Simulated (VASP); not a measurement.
## CdO: single point with PBE

CdO:

```xyz
2
Lattice="0.0000 2.3495 2.3495 2.3495 0.0000 2.3495 2.3495 2.3495 0.0000" Properties=species:S:1:pos:R:3 pbc="T T T"
Cd    0.0000    0.0000    0.0000
O     2.3495    2.3495    2.3495
```

```json
{"Program": "VASP 6.6.1", "Task": "single point", "Functional": "PBE", "Potentials or basis": "VASP PAW PBE potentials, release 64 (Cd_sv_GW, O)", "Cutoff": "700 eV", "k mesh": "6 × 6 × 6", "Occupations": "fermi-dirac, width 0.05 eV", "Spin": "no spin polarisation", "Dipole correction": "no", "Further INCAR settings": "ALGO = Normal; EDIFF = 1e-06; NBANDS = 20"}
```

```yaml
Pressure: 5.9 GPa
Band_gap_on_the_k_mesh: zero (bands 13 and 14 overlap by 0.41 eV)
```

Levels at points of the mesh, in eV from the Fermi level:
```csv
k point,band 11,band 12,band 13,band 14,band 15,band 16
"(0.00, 0.00, 0.00)",-1.48,-1.48,-1.48,-0.53,14.40,16.92
"(0.50, 0.00, 0.00)",-3.93,-0.12,-0.12,4.32,7.20,11.77
"(0.50, 0.50, 0.00)",-4.44,-2.44,-2.44,3.79,8.40,11.11
```

Run time: 14 s on 1 thread of Intel(R) Xeon(R) Platinum 8488C (Sapphire Rapids), on a shared host, peak memory 0.18 GiB.

Caveat: the k points lie up to 0.39 Å⁻¹ apart; semilocal functionals underestimate gaps, and a narrow one can read as zero.
